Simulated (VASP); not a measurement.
# C (P6_3/mmc) in VASP: settings compared, part 2 of 3

VASP 6.6.1.

### 4 Single point, r2SCAN+D3(BJ)

This run uses another cell than the first one, of 5.56 Å³/atom.

POSCAR reads:

```
C
1.0
    2.5051726443      0.0000000000      0.0000000000
   -1.2525863222      2.1695431509      0.0000000000
    0.0000000000      0.0000000000      8.1818157839
C
8
Direct
    0.6666666667      0.3333333333      0.8437500000
    0.3333333333      0.6666666667      0.3437500000
    0.6666666667      0.3333333333      0.6562500000
    0.3333333333      0.6666666667      0.1562500000
    0.0000000000      0.0000000000      0.9062500000
    0.0000000000      0.0000000000      0.4062500000
    0.0000000000      0.0000000000      0.5937500000
    0.0000000000      0.0000000000      0.0937500000
```

INCAR.step1 reads:

```
SYSTEM = C
PREC = Accurate
ENCUT = 1430
ISMEAR = -1
SIGMA = 0.05
LREAL = .False.
LASPH = .True.
NELM = 120
NBANDS = 26
GGA = PE
ALGO = Normal
EDIFF = 1E-5
LWAVE = .True.
LCHARG = .False.
GGA_COMPAT = .False.
```

INCAR.step2 reads:

```
SYSTEM = C
PREC = Accurate
ENCUT = 1430
EDIFF = 1E-6
ISMEAR = -1
SIGMA = 0.05
LREAL = .False.
LASPH = .True.
NELM = 120
ALGO = Normal
ISIF = 2
LWAVE = .False.
LCHARG = .False.
METAGGA = R2SCAN
LMIXTAU = .True.
IVDW = 12
VDW_S6 = 1.0
VDW_S8 = 0.78981345
VDW_A1 = 0.49484001
VDW_A2 = 5.73083694
NBANDS = 26
ISTART = 1
GGA_COMPAT = .False.
```

KPOINTS reads:

```
Automatic mesh
0
Gamma
  12 12 4
  0 0 0
```

Potentials or basis: VASP PAW PBE potentials, release 64 (C_h).

Launch:

```
cat potpaw_PBE.64/C_h/POTCAR > POTCAR
cp INCAR.step1 INCAR
mpirun -np 1 vasp_std > vasp.out
cp INCAR.step2 INCAR
mpirun -np 1 vasp_std > vasp.out
```

OUTCAR:

```text
SYSTEM = C
   PREC = Accurate
   ENCUT = 1430
   EDIFF = 1E-6
   ISMEAR = -1
   LREAL = .False.
   LASPH = .True.
   NELM = 120
   ISIF = 2
   METAGGA = R2SCAN
   IVDW = 12
   ISTART = 1
 IVDW          = 12

 ion  position               nearest neighbor table
   1  0.667  0.333  0.844-
   2  0.333  0.667  0.344-
   3  0.667  0.333  0.656-
   4  0.333  0.667  0.156-
   5  0.000  0.000  0.906-
   6  0.000  0.000  0.406-
   7  0.000  0.000  0.594-
   8  0.000  0.000  0.094-

  LATTYP: Found a hexagonal cell.
 ALAT       =     2.5051726443
 C/A-ratio  =     3.2659688355

  Lattice vectors:

 A1 = (   2.5051726443,   0.0000000000,   0.0000000000)
 A2 = (  -1.2525863222,   2.1695431509,   0.0000000000)
 A3 = (   0.0000000000,   0.0000000000,   8.1818157839)

Analysis of symmetry for initial positions (statically):
=====================================================================
 Subroutine PRICEL returns:
 Original cell was already a primitive cell.

 Routine SETGRP: Setting up the symmetry group for a
 hexagonal supercell.

 Subroutine GETGRP returns: Found 24 space group operations
 (whereof 12 operations were pure point group operations)
 out of a pool of 24 trial point group operations.

The static configuration has the point symmetry D_3d.
 The point group associated with its full space group is D_6h.

Analysis of symmetry for dynamics (positions and initial velocities):
=====================================================================
 Subroutine PRICEL returns:
 Original cell was already a primitive cell.

 Routine SETGRP: Setting up the symmetry group for a
 hexagonal supercell.

 Subroutine GETGRP returns: Found 24 space group operations
 (whereof 12 operations were pure point group operations)
 out of a pool of 24 trial point group operations.

The dynamic configuration has the point symmetry D_3d.
 The point group associated with its full space group is D_6h.

 Subroutine INISYM returns: Found 24 space group operations
 (whereof 12 operations are pure point group operations),
 and found     1 'primitive' translations

----------------------------------------------------------------------------------------

                                     Primitive cell

  volume of cell :      44.4688

  direct lattice vectors                    reciprocal lattice vectors
     2.505172644  0.000000000  0.000000000     0.399174086  0.230463266  0.000000000
    -1.252586322  2.169543151  0.000000000     0.000000000  0.460926532  0.000000000
     0.000000000  0.000000000  8.181815784     0.000000000  0.000000000  0.122222258

  length of vectors
     2.505172644  2.505172644  8.181815784     0.460926532  0.460926532  0.122222258

  position of ions in fractional coordinates (direct lattice)
     0.666666667  0.333333333  0.843750000
     0.333333333  0.666666667  0.343750000
     0.666666667  0.333333333  0.656250000
[... 38 lines left out ...]
 Subroutine IBZKPT returns following result:
 ===========================================

 Found     57 irreducible k-points:

 Following reciprocal coordinates:
            Coordinates               Weight
  0.000000  0.000000  0.000000      1.000000
  0.083333  0.000000  0.000000      6.000000
  0.166667  0.000000  0.000000      6.000000
  0.250000  0.000000  0.000000      6.000000
  0.333333  0.000000  0.000000      6.000000
  0.416667 -0.000000  0.000000      6.000000
[... 16 lines left out ...]
  0.250000  0.000000  0.250000     12.000000
  0.333333  0.000000  0.250000     12.000000
 [... further k-points ...]
   k-points           NKPTS =     57   k-points in BZ     NKDIM =     57   number of bands    NBANDS=     26
   number of dos      NEDOS =    301   number of ions     NIONS =      8
   total plane-waves  NPLWV = 110592
   dimension x,y,z NGX =    32 NGY =   32 NGZ =  108
   dimension x,y,z NGXF=    64 NGYF=   64 NGZF=  216
   ions per type =               8
   NGX,Y,Z   is equivalent  to a cutoff of  21.24, 21.24, 21.94 a.u.
   NGXF,Y,Z  is equivalent  to a cutoff of  42.47, 42.47, 43.89 a.u.
 SYSTEM =  C
   PREC   = accura    normal or accurate (medium, high low for compatibility)
   ISTART =      1    job   : 0-new  1-cont  2-samecut
   ICHARG =      0    charge: 1-file 2-atom 10-const
   ISPIN  =      1    spin polarized calculation?
   LNONCOLLINEAR =      F non collinear calculations
   LSORBIT =      F    spin-orbit coupling
   LASPH  =      T    aspherical Exc in radial PAW
   ENCUT  = 1430.0 eV 105.10 Ry   10.25 a.u.   7.72  7.72 25.23*2*pi/ulx,y,z
   NELM   =    120;   NELMIN=  2; NELMDL=  0     # of ELM steps
   EDIFF  = 0.1E-05   stopping-criterion for ELM
   LREAL  =      F    real-space projection
   EDIFFG = 0.1E-04   stopping-criterion for IOM
   NSW    =      0    number of steps for IOM
   IBRION =     -1    ionic relax: 0-MD 1-quasi-New 2-CG
   NFREE  =      0    steps in history (QN), initial steepest desc. (CG)
   ISIF   =      2    stress and relaxation
   ISYM   =      2    0-nonsym 1-usesym 2-fastsym
   POTIM  = 0.5000    time-step for ionic-motion
   TEBEG  =    0.0;   TEEND  =   0.0 temperature during run
   PSTRESS=    0.0 pullay stress
   NELECT =      32.0000    total number of electrons
   NUPDOWN=      -1.0000    fix difference up-down
   EMIN   =  10.00;   EMAX   =-10.00  energy-range for DOS
   EFERMI =   0.00;   METHOD = LEGACY
   ISMEAR =    -1;   SIGMA  =   0.05  broadening in eV -4-tet -1-fermi 0-gaus
   EFERMI_NEDOS =   21; number of points for ismear=-14 and -15
   IALGO  =     38    algorithm
   IMIX   =      4    mixing-type and parameters
     AMIX     =   0.40;   BMIX     =  1.00
     AMIX_MAG =   1.60;   BMIX_MAG =  1.00
  volume/ion in A,a.u.               =       5.56        37.51
  Fermi-wavevector in a.u.,A,eV,Ry     =   1.467032  2.772289 29.282229  2.152183
  Thomas-Fermi vector in A             =   2.582698
   LORBIT       =      0    0 simple, 1 ext, 2 COOP (PROOUT), +10 PAW based schemes
   METAGGA = R2SCAN    functional components
   LHFCALC =     F    Hartree Fock is set to
   AEXX    =    0.0000 exact exchange contribution
   IVDW    =    12    specifies the selected vdW correction
   LEPSILON=     F    determine dielectric tensor
   LRPA    =     F    only Hartree local field effects (RPA)
 non-spin polarized calculation
  energy-cutoff  :     1430.00
  volume of cell :       44.47
 maximum number of plane-waves:      5505
 NGX is ok and might be reduce to    32

 number of electron      32.0000000 magnetization

 Free energy of the ion-electron system (eV)
  ---------------------------------------------------
  ext. energy  EPLUGINS =         0.00000000
  ---------------------------------------------------
  free energy    TOTEN  =       -78.76984041 eV

  energy without entropy =      -78.76984041  energy(sigma->0) =      -78.76984041

 E-fermi :  12.2914     XC(G=0): -14.3773

 val. band max:       11.3776874298   @ k =   0.0000   0.0000   0.0000
 cond. band min:      16.0762704141   @ k =   0.4167  -0.0000   0.0000
 fundamental gap:      4.6985829844
 Fermi energy:        12.2914494041

 k-point     1 :       0.0000    0.0000    0.0000
  band No.  band energies     occupation
      1     -11.7354      2.00000
      2      -9.9419      2.00000
      3      -9.8899      2.00000
      4      -5.6370      2.00000
      5      -3.0421      2.00000
      6       4.1314      2.00000
[... 685 lines left out ...]
     25      22.5743      0.00000
     26      24.6342      0.00000

 [... further k-points ...]

------------------------ aborting loop because EDIFF is reached ----------------------------------------

 Edisp (eV)   -0.73467

 E8    (eV) :    -0.1527

  FORCE on cell =-STRESS in cart. coord.  units (eV):
  Direction    XX          YY          ZZ          XY          YZ          ZX
  --------------------------------------------------------------------------------------
  -------------------------------------------------------------------------------------
  Total      -0.14498    -0.14498     3.68997     0.00000    -0.00000    -0.00000
  in kB      -5.22360    -5.22360   132.94664     0.00000    -0.00000    -0.00000
  external pressure =       40.83 kB  Pullay stress =        0.00 kB

 VOLUME and BASIS-vectors are now :
 -----------------------------------------------------------------------------
  energy-cutoff  :     1430.00
  volume of cell :       44.47
      direct lattice vectors                 reciprocal lattice vectors
     2.505172644  0.000000000  0.000000000     0.399174086  0.230463266  0.000000000
    -1.252586322  2.169543151  0.000000000     0.000000000  0.460926532  0.000000000
     0.000000000  0.000000000  8.181815784     0.000000000  0.000000000  0.122222258

 POSITION                                       TOTAL-FORCE (eV/Angst)
 -----------------------------------------------------------------------------------
      1.25259      0.72318      6.90341        -0.000000      0.000000      0.342267
     -0.00000      1.44636      2.81250        -0.000000      0.000000      0.342267
      1.25259      0.72318      5.36932         0.000000     -0.000000     -0.342267
     -0.00000      1.44636      1.27841         0.000000     -0.000000     -0.342267
      0.00000      0.00000      7.41477        -0.000000      0.000000      0.373116
      0.00000      0.00000      3.32386         0.000000     -0.000000      0.373116
      0.00000      0.00000      4.85795        -0.000000      0.000000     -0.373116
      0.00000      0.00000      0.76705         0.000000      0.000000     -0.373116
 -----------------------------------------------------------------------------------
    total drift:                                0.000000     -0.000000      0.000000

  FREE ENERGIE OF THE ION-ELECTRON SYSTEM (eV)
  ---------------------------------------------------
  free  energy   TOTEN  =       -79.5045129572 eV

  energy  without entropy=      -79.5045129571  energy(sigma->0) =      -79.50451296
```

It took 11 min on 1 thread of Intel Xeon Platinum 8488C (Sapphire Rapids), shared host; peak memory 0.47 GiB.

What came out:

| Property | Result |
| --- | --- |
| Free energy | -79.5045 eV |
| Pressure | 4.1 GPa |
| Largest force | 0.373 eV/Å |
| Band gap on the k mesh | 4.70 eV (least direct gap 5.49 eV) |
| Dispersion energy per atom | -0.092 eV |

Forces on the atoms (eV/Å):
```
C    0.000  0.000  0.342
C    0.000  0.000  0.342
C    0.000  0.000 -0.342
C    0.000  0.000 -0.342
C    0.000  0.000  0.373
C    0.000  0.000  0.373
C    0.000  0.000 -0.373
C    0.000  0.000 -0.373
```

Stress tensor (GPa, compression positive):
```
-0.52  0.00  0.00
 0.00 -0.52  0.00
 0.00  0.00 13.29
```

Caveat: the stress differs along the axes, from -1 to 13 GPa; the PAW data sets were made with another functional, which shifts forces and pressure a little. r2SCAN opens gaps a little over a GGA but as a rule still falls short of measured ones.

(Continued in part 3 of 3.)
